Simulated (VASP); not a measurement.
C:

```
CELL_PARAMETERS angstrom
1.22805 -2.12706 0.00000
1.22805 2.12706 0.00000
0.00000 0.00000 7.17327
ATOMIC_POSITIONS crystal
C 0.08338 0.91662 0.75314
C 0.58338 0.41662 0.24686
C 0.91662 0.08338 0.24686
C 0.41662 0.58338 0.75314
```

Base run:

| Quantity | Value |
| --- | --- |
| Program | VASP 6.6.1 |
| Functional | LDA |
| Potentials or basis | VASP PAW LDA potentials, release 64 (C) |
| Cutoff | 600 eV |
| k mesh | 6 × 6 × 2, shifted |
| Occupations | gaussian, width 0.1 eV |
| Spin | no spin polarisation |

Its results: pressure -3.7 GPa; largest force 0.024 eV/Å.

Problem. After a change of settings the same cell gave: pressure -3.0 GPa; largest force 0.037 eV/Å. Which change was it?
A. k mesh from 6 × 6 × 2, shifted to 3 × 3 × 1, through Γ
B. k mesh from 6 × 6 × 2, shifted to 1 × 1 × 1, through Γ
C. k mesh from 6 × 6 × 2, shifted to 6 × 6 × 1, through Γ

Solution. C.

Caveats: some runs use coarse meshes; the cell stands under tension (at least some runs).

Time and hardware: 12 timed runs behind this (LDA single point; inputs of 4 atoms) took 3.1 to 36 s of wall time each (median 13 s), on one MPI rank of Intel Xeon Platinum 8488C (Sapphire Rapids). Launch command of the longest: `mpirun -np 1 vasp_std > vasp.out`. The hosts were shared with other jobs.
